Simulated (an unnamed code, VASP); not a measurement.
BaF2 in VASP and in the unnamed code

Contents of INCAR:

```
  ALGO = Normal
  EDIFF = 1E-6
  ENCUT = 600
  GGA = PE
  GGA_COMPAT = False
  ISIF = 2
  ISMEAR = 0
  LASPH = True
  LCHARG = False
  LREAL = False
  LWAVE = False
  NBANDS = 19
  NELM = 120
  PREC = Accurate
  SIGMA = 0.05
```

The input KPOINTS:

```
k-points
0
Gamma
  6 6 6
```

The input POSCAR:

```
BaF2
1.0
    0.0000000000      3.1874353661      3.1874353661
    3.1874353661      0.0000000000      3.1874353661
    3.1874353661      3.1874353661      0.0000000000
Ba F
1 2
Direct
    0.0000000000      0.0000000000      0.0000000000
    0.2500000000      0.2500000000      0.2500000000
    0.7500000000      0.7500000000      0.7500000000
```

Input for the unnamed code:

```yaml
crystal:
  lattice:
    - [0.0, 3.1874353661, 3.1874353661]
    - [3.1874353661, 0.0, 3.1874353661]
    - [3.1874353661, 3.1874353661, 0.0]
  atoms:
    - { symbol: Ba, position: [0.0, 0.0, 0.0] }
    - { symbol: F, position: [0.25, 0.25, 0.25] }
    - { symbol: F, position: [0.75, 0.75, 0.75] }
basis:
  ecutwfc: 420
kpoints:
  mp_grid: { grid: [6, 6, 6] }
hamiltonian:
  xc: pbe
scf:
  occupations: { method: gaussian, width: 0.05 }
output:
  forces: true
  stress: true
  eigenvalues: true
```

Alike in both runs: task single point; functional PBE; k mesh 6 × 6 × 6; occupations gaussian, width 0.05 eV; no spin polarisation.

|  | VASP | unnamed code |
| --- | --- | --- |
| version | VASP 6.6.1 | unnamed code |
| potentials or method | VASP PAW PBE potentials, release 64 (Ba_sv, F) | scalar-relativistic, plane waves, PAW |
| plane-wave cutoff (eV) | 600 | 420 |
| valence electrons in the cell | 24 | 24 |

|  | VASP | unnamed code | unnamed code less VASP |
| --- | --- | --- | --- |
| gap on the k mesh at the Fermi level (eV) | 6.40 | 6.47 | +0.062 |
| least direct gap on the mesh (eV) | 6.44 | 6.51 | +0.070 |
| pressure (GPa) | -2.2 | -2.9 | -0.65 |

Spin-orbit coupling is off throughout.

Cost of the runs:

|  | VASP | unnamed code |
| --- | --- | --- |
| wall time | not given | 0.72 s |
| run on | 1 core | 1 thread |
| processor | Intel Xeon 8259CL | not recorded |
| launch command | `mpirun -np 1 vasp_std > vasp.out` | `dft run input.yaml --threads 1 --pin off --max-ram 1228MiB --backend cpu --events-out ev --progress --plain --runs-dir out` |

Each run was timed once on a shared host, so it is rough. A time includes anything else that the run computed. The unnamed code was a development build.
